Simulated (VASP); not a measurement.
# Zr (Fd-3m) in VASP: notebook

The runs below take Zr through single point, with r2SCAN.

Program: VASP 6.6.1. These are calculated values, not measurements. Logs are shortened: lines on timing, memory, paths and dates and some standing lists are left out, and cuts for length are marked.

## (1) The cell of the first run

The structure is cubic, space group Fd-3m (No. 227). Conventional cell: a = 6.382 Å, b = 6.382 Å, c = 6.382 Å, α = 90.00°, β = 90.00°, γ = 90.00°. Zr (site symmetry -43m) has 4 Zr at 2.76 Å within 3.6 Å.

This isn't the form of Zr at room conditions, which is hcp.

## (2) Single point, r2SCAN, collinear spin (32.49 Å³/atom)

POSCAR

```
Zr
1.0
    0.0000000000      3.1909295610      3.1909295610
    3.1909295610      0.0000000000      3.1909295610
    3.1909295610      3.1909295610      0.0000000000
Zr
2
Direct
    0.1250000000      0.1250000000      0.1250000000
    0.8750000000      0.8750000000      0.8750000000
```

INCAR.step1

```
PREC     = Accurate       # precision mode
ENCUT    = 520            # plane-wave cutoff, eV
ISMEAR   = -1             # smearing method
SIGMA    = 0.05           # smearing width, eV
LREAL    = False          # projectors in reciprocal space
LASPH    = True           # aspherical terms in the spheres
NELM     = 150            # most SCF steps
ISPIN    = 2              # spin polarisation
MAGMOM   = 1.431 1.431    # initial moments
LMAXMIX  = 4              # l up to which the mixer works
NBANDS   = 23             # bands
GGA      = PE             # functional
ALGO     = Normal         # electronic algorithm
EDIFF    = 1E-4           # SCF threshold, eV
LWAVE    = True           # write WAVECAR
LCHARG   = False          # write CHGCAR
```

INCAR.step2

```
PREC     = Accurate       # precision mode
ENCUT    = 520            # plane-wave cutoff, eV
EDIFF    = 1E-6           # SCF threshold, eV
ISMEAR   = -1             # smearing method
SIGMA    = 0.05           # smearing width, eV
LREAL    = False          # projectors in reciprocal space
LASPH    = True           # aspherical terms in the spheres
NELM     = 150            # most SCF steps
ALGO     = Normal         # electronic algorithm
ISIF     = 2              # what is computed and relaxed
LWAVE    = False          # write WAVECAR
LCHARG   = True           # write CHGCAR
ISPIN    = 2              # spin polarisation
MAGMOM   = 1.431 1.431    # initial moments
LORBIT   = 11             # projections on sites
LMAXMIX  = 4              # l up to which the mixer works
METAGGA  = R2SCAN         # meta-GGA
LMIXTAU  = True         
LELF     = True           # ELF
LVHAR    = True         
NBANDS   = 23             # bands
ISTART   = 1
```

KPOINTS

```
Automatic mesh
0
Gamma
  9 9 9
```

Potentials or basis: VASP PAW PBE potentials, release 64 (Zr_sv).

The run is started by

```
$ cat potpaw_PBE.64/Zr_sv/POTCAR > POTCAR
$ cp INCAR.step1 INCAR
$ mpirun -np 1 vasp_std > vasp.out
$ cp INCAR.step2 INCAR
$ mpirun -np 1 vasp_std > vasp.out
```

OUTCAR:

```text
PREC = Accurate
   ENCUT = 520
   EDIFF = 1E-6
   ISMEAR = -1
   LREAL = False
   LASPH = True
   NELM = 150
   ISIF = 2
   ISPIN = 2
   LORBIT = 11
   METAGGA = R2SCAN
   ISTART = 1

 ion  position               nearest neighbor table
   1  0.125  0.125  0.125-   2 2.76   2 2.76   2 2.76   2 2.76
   2  0.875  0.875  0.875-   1 2.76   1 2.76   1 2.76   1 2.76

  LATTYP: Found a face centered cubic cell.
 ALAT       =     6.3818591220

  Lattice vectors:

 A1 = (   0.0000000000,   3.1909295610,   3.1909295610)
 A2 = (   3.1909295610,   0.0000000000,   3.1909295610)
 A3 = (   3.1909295610,   3.1909295610,   0.0000000000)

Analysis of symmetry for initial positions (statically):
=====================================================================
 Subroutine PRICEL returns:
 Original cell was already a primitive cell.

 Routine SETGRP: Setting up the symmetry group for a
 face centered cubic supercell.

 Subroutine GETGRP returns: Found 48 space group operations
 (whereof 12 operations were pure point group operations)
 out of a pool of 48 trial point group operations.

The static configuration has the point symmetry D_3d.
 The point group associated with its full space group is O_h .

Analysis of symmetry for dynamics (positions and initial velocities):
=====================================================================
 Subroutine PRICEL returns:
 Original cell was already a primitive cell.

 Routine SETGRP: Setting up the symmetry group for a
 face centered cubic supercell.

 Subroutine GETGRP returns: Found 48 space group operations
 (whereof 12 operations were pure point group operations)
 out of a pool of 48 trial point group operations.

The dynamic configuration has the point symmetry D_3d.
 The point group associated with its full space group is O_h .

Analysis of structural, dynamic, and magnetic symmetry:
=====================================================================
 Subroutine PRICEL returns:
 Original cell was already a primitive cell.

 Routine SETGRP: Setting up the symmetry group for a
 face centered cubic supercell.

 Subroutine GETGRP returns: Found 48 space group operations
 (whereof 12 operations were pure point group operations)
 out of a pool of 48 trial point group operations.

The overall configuration has the point symmetry D_3d.
 The point group associated with its full space group is O_h .

 Subroutine INISYM returns: Found 48 space group operations
 (whereof 12 operations are pure point group operations),
 and found     1 'primitive' translations

----------------------------------------------------------------------------------------

                                     Primitive cell

  volume of cell :      64.9803

  direct lattice vectors                    reciprocal lattice vectors
     0.000000000  3.190929561  3.190929561    -0.156694151  0.156694151  0.156694151
     3.190929561  0.000000000  3.190929561     0.156694151 -0.156694151  0.156694151
     3.190929561  3.190929561  0.000000000     0.156694151  0.156694151 -0.156694151

  length of vectors
     4.512655862  4.512655862  4.512655862     0.271402232  0.271402232  0.271402232

  position of ions in fractional coordinates (direct lattice)
     0.125000000  0.125000000  0.125000000
     0.875000000  0.875000000  0.875000000

  ion indices of the primitive-cell ions
   primitive index   ion index
                 1           1
                 2           2

----------------------------------------------------------------------------------------

 KPOINTS: Automatic mesh

Automatic generation of k-mesh.
 Grid dimensions read from file:
 generate k-points for:    9    9    9

 Generating k-lattice:

  Cartesian coordinates                     Fractional coordinates (reciprocal lattice)
    -0.017410461  0.017410461  0.017410461     0.111111111  0.000000000  0.000000000
     0.017410461 -0.017410461  0.017410461     0.000000000  0.111111111  0.000000000
     0.017410461  0.017410461 -0.017410461     0.000000000  0.000000000  0.111111111

  Length of vectors
     0.030155804  0.030155804  0.030155804

  Shift w.r.t. Gamma in fractional coordinates (k-lattice)
     0.000000000  0.000000000  0.000000000

 Subroutine IBZKPT returns following result:
 ===========================================

 Found     35 irreducible k-points:

 Following reciprocal coordinates:
            Coordinates               Weight
  0.000000  0.000000  0.000000      1.000000
  0.111111  0.000000  0.000000      8.000000
  0.222222  0.000000  0.000000      8.000000
  0.333333  0.000000  0.000000      8.000000
  0.444444  0.000000  0.000000      8.000000
  0.111111  0.111111  0.000000      6.000000
[... 16 lines left out ...]
 -0.333333  0.333333  0.000000     12.000000
  0.444444  0.444444  0.000000      6.000000
 [... further k-points ...]
   k-points           NKPTS =     35   k-points in BZ     NKDIM =     35   number of bands    NBANDS=     23
   number of dos      NEDOS =    301   number of ions     NIONS =      2
   total plane-waves  NPLWV =  46656
   dimension x,y,z NGX =    36 NGY =   36 NGZ =   36
   dimension x,y,z NGXF=    72 NGYF=   72 NGZF=   72
   ions per type =               2
   NGX,Y,Z   is equivalent  to a cutoff of  13.26, 13.26, 13.26 a.u.
   NGXF,Y,Z  is equivalent  to a cutoff of  26.52, 26.52, 26.52 a.u.
 SYSTEM =  unknown system
   PREC   = accura    normal or accurate (medium, high low for compatibility)
   ISTART =      1    job   : 0-new  1-cont  2-samecut
   ICHARG =      0    charge: 1-file 2-atom 10-const
   ISPIN  =      2    spin polarized calculation?
   LNONCOLLINEAR =      F non collinear calculations
   LSORBIT =      F    spin-orbit coupling
   LASPH  =      T    aspherical Exc in radial PAW
   ENCUT  =  520.0 eV  38.22 Ry    6.18 a.u.   8.39  8.39  8.39*2*pi/ulx,y,z
   NELM   =    150;   NELMIN=  2; NELMDL=  0     # of ELM steps
   EDIFF  = 0.1E-05   stopping-criterion for ELM
   LREAL  =      F    real-space projection
   EDIFFG = 0.1E-04   stopping-criterion for IOM
   NSW    =      0    number of steps for IOM
   IBRION =     -1    ionic relax: 0-MD 1-quasi-New 2-CG
   NFREE  =      0    steps in history (QN), initial steepest desc. (CG)
   ISIF   =      2    stress and relaxation
   ISYM   =      2    0-nonsym 1-usesym 2-fastsym
   POTIM  = 0.5000    time-step for ionic-motion
   TEBEG  =    0.0;   TEEND  =   0.0 temperature during run
   PSTRESS=    0.0 pullay stress
   NELECT =      24.0000    total number of electrons
   NUPDOWN=      -1.0000    fix difference up-down
   EMIN   =  10.00;   EMAX   =-10.00  energy-range for DOS
   EFERMI =   0.00;   METHOD = LEGACY
   ISMEAR =    -1;   SIGMA  =   0.05  broadening in eV -4-tet -1-fermi 0-gaus
   EFERMI_NEDOS =   21; number of points for ismear=-14 and -15
   IALGO  =     38    algorithm
   IMIX   =      4    mixing-type and parameters
     AMIX     =   0.40;   BMIX     =  1.00
     AMIX_MAG =   1.60;   BMIX_MAG =  1.00
  volume/ion in A,a.u.               =      32.49       219.25
  Fermi-wavevector in a.u.,A,eV,Ry     =   1.174586  2.219645 18.771298  1.379651
  Thomas-Fermi vector in A             =   2.310980
   LORBIT       =     11    0 simple, 1 ext, 2 COOP (PROOUT), +10 PAW based schemes
   METAGGA = R2SCAN    functional components
   LHFCALC =     F    Hartree Fock is set to
   AEXX    =    0.0000 exact exchange contribution
   IVDW    =     0    specifies the selected vdW correction
   LEPSILON=     F    determine dielectric tensor
   LRPA    =     F    only Hartree local field effects (RPA)
 spin polarized calculation
  energy-cutoff  :      520.00
  volume of cell :       64.98
 maximum number of plane-waves:      1807
 NGX is ok and might be reduce to    36

 number of electron      23.9999999 magnetization       3.9712073

 Free energy of the ion-electron system (eV)
  ---------------------------------------------------
  ext. energy  EPLUGINS =         0.00000000
  ---------------------------------------------------
  free energy    TOTEN  =       -40.70873909 eV

  energy without entropy =      -40.68585558  energy(sigma->0) =      -40.69729734

 E-fermi :   5.3227     XC(G=0): -10.0280

 val. band max:        5.3059270083   @ k =   0.4444   0.3333   0.0000
 cond. band min:       5.3244541624   @ k =   0.3333   0.2222   0.1111
 fundamental gap:      0.0185271541
 Fermi energy:         5.3227332909

 spin component 1

 k-point     1 :       0.0000    0.0000    0.0000
  band No.  band energies     occupation
      1     -45.7314      1.00000
      2     -45.1563      1.00000
      3     -23.5313      1.00000
      4     -23.5313      1.00000
      5     -23.5313      1.00000
      6     -22.4940      1.00000
[... 15 lines left out ...]
     22      15.4480      0.00000
     23      15.4480      0.00000
[... 575 lines left out ...]
      1     -45.4987      1.00000
      2     -45.3989      1.00000
      3     -23.7519      1.00000
      4     -23.7519      1.00000
      5     -23.1109      1.00000
      6     -22.9331      1.00000
[... 15 lines left out ...]
     22      10.7278      0.00000
     23      15.1140      0.00000

 [... further k-points ...]

 spin component 2

 k-point     1 :       0.0000    0.0000    0.0000
  band No.  band energies     occupation
      1     -44.6782      1.00000
      2     -44.2149      1.00000
      3     -22.2091      1.00000
      4     -22.2091      1.00000
      5     -22.2091      1.00000
      6     -21.3953      1.00000
[... 15 lines left out ...]
     22      16.1186      0.00000
     23      16.1186      0.00000
[... 575 lines left out ...]
      1     -44.4894      1.00000
      2     -44.4090      1.00000
      3     -22.4069      1.00000
      4     -22.4069      1.00000
      5     -21.8839      1.00000
      6     -21.7454      1.00000
[... 15 lines left out ...]
     22      11.5840      0.00000
     23      15.7813      0.00000

 [... further k-points ...]
[... 5 lines left out ...]
  --------------------------------------------------------------------------------------
  -------------------------------------------------------------------------------------
  Total        1.3387691      1.3387691      1.3387691      0.0000000      0.0000000     -0.0000000
  in kB       33.0091696     33.0091696     33.0091696      0.0000000      0.0000000     -0.0000000
  external PRESSURE =      33.0091696 kB  Pullay stress =       0.0000000 kB

 VOLUME and BASIS-vectors are now :
 -----------------------------------------------------------------------------
  energy-cutoff  :      520.00
  volume of cell :       64.98
      direct lattice vectors                 reciprocal lattice vectors
     0.000000000  3.190929561  3.190929561    -0.156694151  0.156694151  0.156694151
     3.190929561  0.000000000  3.190929561     0.156694151 -0.156694151  0.156694151
     3.190929561  3.190929561  0.000000000     0.156694151  0.156694151 -0.156694151

 POSITION                                       TOTAL-FORCE (eV/Angst)
 -----------------------------------------------------------------------------------
      0.79773      0.79773      0.79773         0.000000      0.000000     -0.000000
      5.58413      5.58413      5.58413        -0.000000     -0.000000      0.000000
 -----------------------------------------------------------------------------------
    total drift:                               -0.000000      0.000000      0.000000

  FREE ENERGIE OF THE ION-ELECTRON SYSTEM (eV)
  ---------------------------------------------------
  free  energy   TOTEN  =       -40.7087390902 eV

  energy  without entropy=      -40.6858555847  energy(sigma->0) =      -40.69729734

 total charge

# of ion       s       p       d       tot
------------------------------------------
    1        2.216   5.911   1.903  10.030
    2        2.216   5.911   1.903  10.030
--------------------------------------------------
tot          4.433  11.822   3.805  20.060

 magnetization (x)

# of ion       s       p       d       tot
------------------------------------------
    1        0.134   0.032   1.272   1.438
    2        0.134   0.032   1.272   1.438
--------------------------------------------------
tot          0.269   0.064   2.543   2.876
```

Wall time 8.7 min (1 thread of Intel Xeon Platinum 8488C (Sapphire Rapids), shared host); peak memory 0.29 GiB.

What came out:

```yaml
Free_energy: -40.7087 eV
Pressure: 3.3 GPa
Band_gap_on_the_k_mesh: zero (filled and empty bands overlap)
Net_moment: 3.97 μB per cell
Site_moments: Zr +1.44 μB
Valence_electrons_inside_the_program's_atomic_spheres: Zr 10.03
```

Caveat: the cell stands under pressure; the PAW data sets were made with another functional, which shifts forces and pressure a little.

## (3) Single point, r2SCAN, collinear spin (33.97 Å³/atom)

This run uses another cell than the first one, of 33.97 Å³/atom.

POSCAR

```
Zr
1.0
    0.0000000000      3.2385623979      3.2385623979
    3.2385623979      0.0000000000      3.2385623979
    3.2385623979      3.2385623979      0.0000000000
Zr
2
Direct
    0.1250000000      0.1250000000      0.1250000000
    0.8750000000      0.8750000000      0.8750000000
```

INCAR.step1

```
PREC = Accurate
ENCUT = 520
ISMEAR = -1
SIGMA = 0.05
LREAL = F
LASPH = T
NELM = 150
ISPIN = 2
MAGMOM = 1.431 1.431
LMAXMIX = 4
NBANDS = 23
GGA = PE
ALGO = Normal
EDIFF = 1E-4
LWAVE = T
LCHARG = F
```

INCAR.step2

```
PREC = Accurate
ENCUT = 520
EDIFF = 1E-6
ISMEAR = -1
SIGMA = 0.05
LREAL = F
LASPH = T
NELM = 150
ALGO = Normal
ISIF = 2
LWAVE = F
LCHARG = F
ISPIN = 2
MAGMOM = 1.431 1.431
LORBIT = 11
LMAXMIX = 4
METAGGA = R2SCAN
LMIXTAU = T
NBANDS = 23
ISTART = 1
```

KPOINTS is that of step 2.

Potentials or basis: VASP PAW PBE potentials, release 64 (Zr_sv).

The run is started by

```
$ cat potpaw_PBE.64/Zr_sv/POTCAR > POTCAR
$ cp INCAR.step1 INCAR
$ mpirun -np 1 vasp_std > vasp.out
$ cp INCAR.step2 INCAR
$ mpirun -np 1 vasp_std > vasp.out
```

Wall time 7.5 min (1 thread of Intel Xeon Platinum 8488C (Sapphire Rapids), shared host); peak memory 0.29 GiB.

It converged, with:

```yaml
Free_energy: -40.7635 eV
Pressure: 2.4 GPa
Net_moment: 4.25 μB per cell
Site_moments: Zr +1.50 μB
Valence_electrons_inside_the_program's_atomic_spheres: Zr 9.98
```

Levels at points of the mesh, in eV from the Fermi level:
Spin up:
| k point | band 11 | band 12 | band 13 | band 14 | band 15 | band 16 | band 17 | band 18 |
| --- | --- | --- | --- | --- | --- | --- | --- | --- |
| (0.00, 0.00, 0.00) | -1.33 | -1.15 | -1.15 | -1.15 | 1.37 | 1.37 | 1.37 | 4.81 |
Spin down:
```
           k point  band 7  band 8  band 9  band 10  band 11  band 12  band 13  band 14
(0.00, 0.00, 0.00)  -26.74  -26.74   -3.79     0.49     0.49     1.34     1.34     1.34
```

Caveat: the PAW data sets were made with another functional, which shifts forces and pressure a little.

## (4) Single point, r2SCAN, collinear spin (35.44 Å³/atom)

This run uses another cell than the first one, of 35.44 Å³/atom.

POSCAR

```
Zr
1.0
    0.0000000000      3.2848338265      3.2848338265
    3.2848338265      0.0000000000      3.2848338265
    3.2848338265      3.2848338265      0.0000000000
Zr
2
Direct
    0.1250000000      0.1250000000      0.1250000000
    0.8750000000      0.8750000000      0.8750000000
```

INCAR.step1 is that of step 3.

Edit INCAR.step2 of step 3 so:

```diff
@@ -2,3 +2,3 @@
 ENCUT = 520
-EDIFF = 1E-6
+EDIFF = 1E-7
 ISMEAR = -1
```

KPOINTS is that of step 3.

The run is started by

```
$ cat potpaw_PBE.64/Zr_sv/POTCAR > POTCAR
$ cp INCAR.step1 INCAR
$ mpirun -np 1 vasp_std > vasp.out
$ cp INCAR.step2 INCAR
$ mpirun -np 1 vasp_std > vasp.out
```

Run time: 7.5 min. Hardware: 1 thread of Intel Xeon Platinum 8488C (Sapphire Rapids), shared host; peak memory 0.3 GiB.

Results (log left out):

| Property | Result |
| --- | --- |
| Free energy | -40.7967 eV |
| Pressure | 1.1 GPa |
| Net moment | 4.36 μB per cell |
| Site moments | Zr +1.51 μB |
| Valence electrons inside the program's atomic spheres | Zr 9.94 |

Levels at points of the mesh, in eV from the Fermi level:
Spin up:
| k point | band 10 | band 11 | band 12 | band 13 | band 14 | band 15 | band 16 | band 17 | band 18 | band 19 |
| --- | --- | --- | --- | --- | --- | --- | --- | --- | --- | --- |
| (0.00, 0.00, 0.00) | -1.23 | -1.23 | -1.14 | -1.14 | -1.14 | 1.33 | 1.33 | 1.33 | 4.60 | 4.60 |
Spin down:
| k point | band 7 | band 8 | band 9 | band 10 | band 11 | band 12 | band 13 | band 14 |
| --- | --- | --- | --- | --- | --- | --- | --- | --- |
| (0.00, 0.00, 0.00) | -26.79 | -26.79 | -3.66 | 0.62 | 0.62 | 1.40 | 1.40 | 1.40 |

Caveat: the PAW data sets were made with another functional, which shifts forces and pressure a little.

## (5) Summary

```tsv
cell	gap on the mesh (eV)	pressure (GPa)	moment (μB)
a = 4.513 Å, angles 60.0°, 2 atoms	none	3.3	3.97
a = 4.580 Å, angles 60.0°, 2 atoms	none	2.4	4.25
a = 4.645 Å, angles 60.0°, 2 atoms	none	1.1	4.36
```

Alike in all rows: task single point; level r2SCAN; potentials or basis VASP PAW PBE potentials, release 64 (Zr_sv); spin collinear; k mesh 9 × 9 × 9; cutoff (eV) 520; smearing fermi-dirac 0.05 eV.

Caveats: the PAW data sets were made with another functional, which shifts forces and pressure a little; the cell stands under pressure (at least some runs).

Absolute energies hang on the potentials; compare differences alone.

The gap in the log of VASP goes by the Fermi energy; the results here count the filled bands.